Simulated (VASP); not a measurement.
Wanted: the native input for a VASP 6.6.1 run.

| Quantity | Value |
| --- | --- |
| Task | single point |
| Functional | PBE-based screened hybrid with 5 % exact exchange |
| Potentials or basis | VASP PAW PBE potentials, release 64 (Li_sv, Bi_d, Se) |
| Cutoff | 520 eV |
| k mesh | 4 × 4 × 4 |
| Occupations | gaussian, width 0.01 eV |
| Spin | no spin polarisation |
| Dipole correction | no |
| Grid for exact exchange (PRECFOCK) | Normal |
| Share of exact exchange | 0.05 |
| Further INCAR settings | ALGO = Normal; EDIFF = 1e-06; NBANDS = 23 |
| Screening parameter | 0.1 1/Å |

Crystal: LiBiSe2.

```xyz
4
Lattice="2.0599 1.1893 6.6134 -2.0599 1.1893 6.6134 0.0000 -2.3786 6.6134" Properties=species:S:1:pos:R:3 pbc="T T T"
Li    2.0599    1.1893    6.6134
Bi    0.0000    0.0000    9.9201
Se    0.0000    0.0000    5.0460
Se    0.0000    0.0000   14.7942
```

The input as run:

POSCAR

```
LiBiSe2
1.0
    2.0599089233      1.1892889714      6.6134011388
   -2.0599089233      1.1892889714      6.6134011388
    0.0000000000     -2.3785779428      6.6134011388
Li Bi Se
1 1 2
Direct
    1.0000000000      0.0000000000      0.0000000000
    0.5000000000      0.5000000000      0.5000000000
    0.2543314319      0.2543314319      0.2543314319
    0.7456685681      0.7456685681      0.7456685681
```

INCAR.step1

```
PREC = Accurate
ENCUT = 520
EDIFF = 1E-5
ISMEAR = 0
SIGMA = 0.01
LREAL = False
LASPH = True
NELM = 80
ALGO = Normal
ISIF = 2
LWAVE = True
LCHARG = False
NBANDS = 23
GGA = PE
```

INCAR.step2

```
PREC = Accurate
ENCUT = 520
EDIFF = 1E-6
ISMEAR = 0
SIGMA = 0.01
LREAL = False
LASPH = True
NELM = 80
ALGO = Normal
ISIF = 2
LWAVE = False
LCHARG = False
GGA = PE
LHFCALC = True
AEXX = 0.05
HFSCREEN = 0.1
PRECFOCK = Normal
NBANDS = 23
ISTART = 1
```

KPOINTS

```
Automatic mesh
0
Gamma
  4 4 4
```

Potentials or basis: VASP PAW PBE potentials, release 64 (Li_sv, Bi_d, Se).

Launch:

```bash
$ cat potpaw_PBE.64/Li_sv/POTCAR potpaw_PBE.64/Bi_d/POTCAR potpaw_PBE.64/Se/POTCAR > POTCAR
$ cp INCAR.step1 INCAR
$ mpirun -np 1 vasp_std > vasp.out
$ cp INCAR.step2 INCAR
$ mpirun -np 1 vasp_std > vasp.out
```

Results of the run:

| Item | Value |
| --- | --- |
| Largest force | 0.132 eV/Å |
| Band gap on the k mesh | 1.20 eV |

Caveat: the k points lie up to 0.45 Å⁻¹ apart; the PAW data sets were made with another functional, which shifts forces and pressure a little; spin-orbit coupling is left out, which moves the levels of the heavy elements.

It took 100 min on 1 thread of AMD EPYC 7R43 64-Core Processor (Zen 3), with other jobs on the host, peak memory 0.52 GiB.
